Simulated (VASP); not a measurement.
# NiO (Fm-3m) in VASP: a series of runs

NiO is run at these levels: PBEsol, LDA, PBEsol+D4, revPBE; tasks: single point.

All numbers are computed with VASP 6.6.1; they aren't measurements. Logs are shortened: lines on timing, memory, paths and dates and some standing lists are left out, and cuts for length are marked.

**The experiment to reproduce.**

From “Local correlations, non-local screening, multiplets, and band formation in NiO”, 2012, arxiv:1210.6675, for a bulk crystal of NiO: band gap 4.3 eV.

How close the calculation comes is told below.

### Step 1. The cell of the first run

Symmetry: Fm-3m, No. 225, cubic system. The conventional cell has a = 4.172 Å, b = 4.172 Å, c = 4.172 Å, α = 90.00°, β = 90.00°, γ = 90.00°. Within 2.8 Å of Ni (site symmetry m-3m) lie 6 O at 2.09 Å. Within 2.8 Å of O (site symmetry m-3m) lie 6 Ni at 2.09 Å.

### Step 2. Single point, PBEsol

Input file INCAR:

```
PREC = Accurate
ENCUT = 520
EDIFF = 1E-7
ISMEAR = -1
SIGMA = 0.05
LREAL = False
LASPH = True
NELM = 80
ALGO = Normal
ISIF = 2
LWAVE = False
LCHARG = False
GGA = PS
NBANDS = 15
```

Input file KPOINTS:

```
regular mesh
0
Gamma
  11 11 11
```

Input file POSCAR:

```
NiO
1.0
    0.0000000000      2.0859016414      2.0859016414
    2.0859016414      0.0000000000      2.0859016414
    2.0859016414      2.0859016414      0.0000000000
Ni O
1 1
Direct
    0.0000000000      0.0000000000      0.0000000000
    0.5000000000      0.5000000000      0.5000000000
```

Potentials or basis: VASP PAW PBE potentials, release 64 (Ni, O).

Started as:

```sh
$ cat potpaw_PBE.64/Ni/POTCAR potpaw_PBE.64/O/POTCAR > POTCAR
$ mpirun -np 1 vasp_std > vasp.out
```

OUTCAR:

```text
PREC = Accurate
   ENCUT = 520
   EDIFF = 1E-7
   ISMEAR = -1
   LREAL = False
   LASPH = True
   NELM = 80
   ISIF = 2
   GGA = PS

 ion  position               nearest neighbor table
   1  0.000  0.000  0.000-   2 2.09   2 2.09   2 2.09   2 2.09   2 2.09   2 2.09
   2  0.500  0.500  0.500-   1 2.09   1 2.09   1 2.09   1 2.09   1 2.09   1 2.09

  LATTYP: Found a face centered cubic cell.
 ALAT       =     4.1718032828

  Lattice vectors:

 A1 = (   0.0000000000,   2.0859016414,   2.0859016414)
 A2 = (   2.0859016414,   0.0000000000,   2.0859016414)
 A3 = (   2.0859016414,   2.0859016414,   0.0000000000)

Analysis of symmetry for initial positions (statically):
=====================================================================
 Subroutine PRICEL returns:
 Original cell was already a primitive cell.

 Routine SETGRP: Setting up the symmetry group for a
 face centered cubic supercell.

 Subroutine GETGRP returns: Found 48 space group operations
 (whereof 48 operations were pure point group operations)
 out of a pool of 48 trial point group operations.

The static configuration has the point symmetry O_h .

Analysis of symmetry for dynamics (positions and initial velocities):
=====================================================================
 Subroutine PRICEL returns:
 Original cell was already a primitive cell.

 Routine SETGRP: Setting up the symmetry group for a
 face centered cubic supercell.

 Subroutine GETGRP returns: Found 48 space group operations
 (whereof 48 operations were pure point group operations)
 out of a pool of 48 trial point group operations.

The dynamic configuration has the point symmetry O_h .

 Subroutine INISYM returns: Found 48 space group operations
 (whereof 48 operations are pure point group operations),
 and found     1 'primitive' translations

----------------------------------------------------------------------------------------

                                     Primitive cell

  volume of cell :      18.1515

  direct lattice vectors                    reciprocal lattice vectors
     0.000000000  2.085901641  2.085901641    -0.239704495  0.239704495  0.239704495
     2.085901641  0.000000000  2.085901641     0.239704495 -0.239704495  0.239704495
     2.085901641  2.085901641  0.000000000     0.239704495  0.239704495 -0.239704495

  length of vectors
     2.949910391  2.949910391  2.949910391     0.415180364  0.415180364  0.415180364

  position of ions in fractional coordinates (direct lattice)
     0.000000000  0.000000000  0.000000000
     0.500000000  0.500000000  0.500000000

  ion indices of the primitive-cell ions
   primitive index   ion index
                 1           1
                 2           2

----------------------------------------------------------------------------------------

 KPOINTS: regular mesh

Automatic generation of k-mesh.
 Grid dimensions read from file:
 generate k-points for:   11   11   11

 Generating k-lattice:

  Cartesian coordinates                     Fractional coordinates (reciprocal lattice)
    -0.021791318  0.021791318  0.021791318     0.090909091  0.000000000  0.000000000
     0.021791318 -0.021791318  0.021791318     0.000000000  0.090909091  0.000000000
     0.021791318  0.021791318 -0.021791318     0.000000000  0.000000000  0.090909091

  Length of vectors
     0.037743669  0.037743669  0.037743669

  Shift w.r.t. Gamma in fractional coordinates (k-lattice)
     0.000000000  0.000000000  0.000000000

 Subroutine IBZKPT returns following result:
 ===========================================

 Found     56 irreducible k-points:

 Following reciprocal coordinates:
            Coordinates               Weight
  0.000000  0.000000  0.000000      1.000000
  0.090909  0.000000  0.000000      8.000000
  0.181818  0.000000  0.000000      8.000000
  0.272727  0.000000  0.000000      8.000000
  0.363636  0.000000  0.000000      8.000000
  0.454545  0.000000  0.000000      8.000000
[... 16 lines left out ...]
 -0.272727  0.181818  0.000000     24.000000
 -0.181818  0.181818  0.000000     12.000000
 [... further k-points ...]
   k-points           NKPTS =     56   k-points in BZ     NKDIM =     56   number of bands    NBANDS=     15
   number of dos      NEDOS =    301   number of ions     NIONS =      2
   total plane-waves  NPLWV =  13824
   dimension x,y,z NGX =    24 NGY =   24 NGZ =   24
   dimension x,y,z NGXF=    48 NGYF=   48 NGZF=   48
   ions per type =               1   1
   NGX,Y,Z   is equivalent  to a cutoff of  13.53, 13.53, 13.53 a.u.
   NGXF,Y,Z  is equivalent  to a cutoff of  27.05, 27.05, 27.05 a.u.
 SYSTEM =  unknown system
   PREC   = accura    normal or accurate (medium, high low for compatibility)
   ISTART =      0    job   : 0-new  1-cont  2-samecut
   ICHARG =      2    charge: 1-file 2-atom 10-const
   ISPIN  =      1    spin polarized calculation?
   LNONCOLLINEAR =      F non collinear calculations
   LSORBIT =      F    spin-orbit coupling
   LASPH  =      T    aspherical Exc in radial PAW
   ENCUT  =  520.0 eV  38.22 Ry    6.18 a.u.   5.48  5.48  5.48*2*pi/ulx,y,z
   NELM   =     80;   NELMIN=  2; NELMDL= -5     # of ELM steps
   EDIFF  = 0.1E-06   stopping-criterion for ELM
   LREAL  =      F    real-space projection
   EDIFFG = 0.1E-05   stopping-criterion for IOM
   NSW    =      0    number of steps for IOM
   IBRION =     -1    ionic relax: 0-MD 1-quasi-New 2-CG
   NFREE  =      0    steps in history (QN), initial steepest desc. (CG)
   ISIF   =      2    stress and relaxation
   ISYM   =      2    0-nonsym 1-usesym 2-fastsym
   POTIM  = 0.5000    time-step for ionic-motion
   TEBEG  =    0.0;   TEEND  =   0.0 temperature during run
   PSTRESS=    0.0 pullay stress
   NELECT =      16.0000    total number of electrons
   NUPDOWN=      -1.0000    fix difference up-down
   EMIN   =  10.00;   EMAX   =-10.00  energy-range for DOS
   EFERMI =   0.00;   METHOD = LEGACY
   ISMEAR =    -1;   SIGMA  =   0.05  broadening in eV -4-tet -1-fermi 0-gaus
   EFERMI_NEDOS =   21; number of points for ismear=-14 and -15
   IALGO  =     38    algorithm
   IMIX   =      4    mixing-type and parameters
     AMIX     =   0.40;   BMIX     =  1.00
     AMIX_MAG =   1.60;   BMIX_MAG =  1.00
  volume/ion in A,a.u.               =       9.08        61.25
  Fermi-wavevector in a.u.,A,eV,Ry     =   1.569680  2.966264 33.523312  2.463894
  Thomas-Fermi vector in A             =   2.671526
   LORBIT       =      0    0 simple, 1 ext, 2 COOP (PROOUT), +10 PAW based schemes
   GGA     = PS    functional components
   LHFCALC =     F    Hartree Fock is set to
   AEXX    =    0.0000 exact exchange contribution
   IVDW    =     0    specifies the selected vdW correction
   LEPSILON=     F    determine dielectric tensor
   LRPA    =     F    only Hartree local field effects (RPA)
 non-spin polarized calculation
  energy-cutoff  :      520.00
  volume of cell :       18.15
 maximum number of plane-waves:       531
 NGX is ok and might be reduce to    24
   NGX = 11   NGY = 11   NGZ = 11

 number of electron      16.0000001 magnetization

 Free energy of the ion-electron system (eV)
  ---------------------------------------------------
  ext. energy  EPLUGINS =         0.00000000
  ---------------------------------------------------
  free energy    TOTEN  =       -12.35828988 eV

  energy without entropy =      -12.34011019  energy(sigma->0) =      -12.34920003

 E-fermi :   7.7378     XC(G=0): -12.9670

 val. band max:        7.7342863764   @ k =  -0.3636   0.4545   0.1818
 cond. band min:       7.7551312226   @ k =  -0.2727   0.0909   0.0000
 fundamental gap:      0.0208448462
 Fermi energy:         7.7378460809

 k-point     1 :       0.0000    0.0000    0.0000
  band No.  band energies     occupation
      1     -12.6727      2.00000
      2       4.6251      2.00000
      3       4.6251      2.00000
      4       4.6251      2.00000
      5       5.9134      2.00000
      6       5.9134      2.00000
      7       5.9134      2.00000
      8       6.1656      2.00000
      9       6.1657      2.00000
     10       9.3340      0.00000
     11      25.3950      0.00000
     12      26.7450      0.00000
     13      26.7450      0.00000
     14      26.7450      0.00000
     15      30.2873      0.00000

 k-point     2 :       0.0909    0.0000    0.0000
  band No.  band energies     occupation
      1     -12.5780      2.00000
      2       3.9139      2.00000
      3       4.2188      2.00000
      4       4.2188      2.00000
      5       5.9939      2.00000
      6       5.9939      2.00000
      7       6.0930      2.00000
      8       6.5899      2.00000
      9       6.5899      2.00000
     10       9.9012      0.00000
     11      23.7068      0.00000
     12      26.4435      0.00000
     13      26.4435      0.00000
     14      27.5396      0.00000
     15      29.6377      0.00000

 k-point     3 :       0.1818    0.0000    0.0000
  band No.  band energies     occupation
      1     -12.3131      2.00000
      2       2.5852      2.00000
      3       3.5488      2.00000
      4       3.5488      2.00000
      5       6.1646      2.00000
      6       6.1647      2.00000
      7       6.3260      2.00000
      8       7.3603      1.99895
      9       7.3603      1.99895
     10      11.0976      0.00000
     11      21.4538      0.00000
     12      25.2971      0.00000
     13      25.2971      0.00000
     14      27.9711      0.00000
     15      29.5344      0.00000
[... 343 lines left out ...]
 k-point    23 :      -0.2727    0.1818    0.0000
  band No.  band energies     occupation
      1     -11.5202      2.00000
      2       0.5665      2.00000
      3       2.4651      2.00000
      4       2.4700      2.00000
      5       6.4646      2.00000
      6       6.6449      2.00000
      7       6.9555      2.00000
      8       7.3895      1.99812
      9       8.9412      0.00000
     10      14.1033      0.00000
     11      18.6869      0.00000
     12      20.0492      0.00000
     13      23.2893      0.00000
     14      29.2824      0.00000
     15      31.8973      0.00000

 k-point    24 :      -0.1818    0.1818    0.0000
  band No.  band energies     occupation
      1     -11.8391      2.00000
      2       1.2070      2.00000
      3       2.7426      2.00000
      4       2.9966      2.00000
      5       6.2813      2.00000
      6       6.5883      2.00000
      7       6.7687      2.00000
      8       7.0347      2.00000
      9       8.6337      0.00000
     10      13.0096      0.00000
     11      19.9583      0.00000
     12      21.0508      0.00000
     13      24.2966      0.00000
     14      28.1410      0.00000
     15      30.9065      0.00000

 [... further k-points ...]
[... 5 lines left out ...]
  --------------------------------------------------------------------------------------
  -------------------------------------------------------------------------------------
  Total       -1.3128928     -1.3128928     -1.3128928      0.0000000     -0.0000000      0.0000000
  in kB     -115.8853073   -115.8853073   -115.8853073      0.0000000     -0.0000000      0.0000000
  external PRESSURE =    -115.8853073 kB  Pullay stress =       0.0000000 kB

 VOLUME and BASIS-vectors are now :
 -----------------------------------------------------------------------------
  energy-cutoff  :      520.00
  volume of cell :       18.15
      direct lattice vectors                 reciprocal lattice vectors
     0.000000000  2.085901641  2.085901641    -0.239704495  0.239704495  0.239704495
     2.085901641  0.000000000  2.085901641     0.239704495 -0.239704495  0.239704495
     2.085901641  2.085901641  0.000000000     0.239704495  0.239704495 -0.239704495

 POSITION                                       TOTAL-FORCE (eV/Angst)
 -----------------------------------------------------------------------------------
      0.00000      0.00000      0.00000         0.000000     -0.000000      0.000000
      2.08590      2.08590      2.08590        -0.000000      0.000000      0.000000
 -----------------------------------------------------------------------------------
    total drift:                                0.000000     -0.000000     -0.000000

  FREE ENERGIE OF THE ION-ELECTRON SYSTEM (eV)
  ---------------------------------------------------
  free  energy   TOTEN  =       -12.3582898777 eV

  energy  without entropy=      -12.3401101896  energy(sigma->0) =      -12.34920003
```

Run time: 17 s. Hardware: 1 thread of Intel Xeon Platinum 8175M at 2.50GHz (Skylake/Cascade Lake), shared host; peak memory 0.14 GiB.

Results:

| Property | Result |
| --- | --- |
| Free energy | -12.3583 eV |
| Pressure | -11.6 GPa |
| Band gap on the k mesh | zero (band 8 reaches 8.99 eV, above the bottom of band 9 at 6.17 eV) |

Caveat: the PAW data sets were made with another functional, which shifts forces and pressure a little; the run has no spin polarisation; semilocal functionals often make such compounds metallic where correlation or magnetic order opens a gap, which also shifts bond lengths. With open d or f shells a metallic result of PBEsol can be an artefact of self-interaction; +U or a hybrid may open a gap.

### Step 3. Single point, LDA, collinear spin, ferromagnetic start

Input file INCAR:

```
PREC     = Accurate       # precision mode
ENCUT    = 520            # plane-wave cutoff, eV
EDIFF    = 1E-7           # SCF threshold, eV
ISMEAR   = -1             # smearing method
SIGMA    = 0.05           # smearing width, eV
LREAL    = False          # projectors in reciprocal space
LASPH    = True           # aspherical terms in the spheres
NELM     = 150            # most SCF steps
ALGO     = Normal         # electronic algorithm
ISIF     = 2              # what is computed and relaxed
LWAVE    = False          # write WAVECAR
LCHARG   = False          # write CHGCAR
ISPIN    = 2              # spin polarisation
MAGMOM   = 1 0            # initial moments
LORBIT   = 11             # projections on sites
LMAXMIX  = 4              # l up to which the mixer works
NBANDS   = 19             # bands
```

KPOINTS is that of step 2.

POSCAR is that of step 2.

Potentials or basis: VASP PAW LDA potentials, release 64 (Ni, O).

Started as:

```sh
$ cat potpaw_LDA.64/Ni/POTCAR potpaw_LDA.64/O/POTCAR > POTCAR
$ mpirun -np 1 vasp_std > vasp.out
```

It took 26 s on 1 thread of Intel Xeon Platinum 8488C (Sapphire Rapids), shared host; peak memory 0.15 GiB.

It converged, with:

| Property | Result |
| --- | --- |
| Free energy | -13.2953 eV |
| Pressure | -19.6 GPa |
| Net moment | 0.24 μB per cell |
| Site moments | Ni +0.20; O +0.03 μB |
| Valence electrons inside the program's atomic spheres | Ni 9.09; O 4.90 |

Levels at points of the mesh, in eV from the Fermi level:
Spin up:
```csv
k point,band 5,band 6,band 7,band 8,band 9,band 10,band 11,band 12
"(0.00, 0.00, 0.00)",-1.87,-1.87,-1.87,-1.74,-1.74,1.72,17.79,19.05
```
Spin down:
```tsv
k point	band 6	band 7	band 8	band 9	band 10	band 11
(0.00, 0.00, 0.00)	-1.73	-1.73	-1.48	-1.48	1.76	17.80
```

Caveat: semilocal functionals often make such compounds metallic where correlation or magnetic order opens a gap, which also shifts bond lengths.

[end of part 1 of 2]
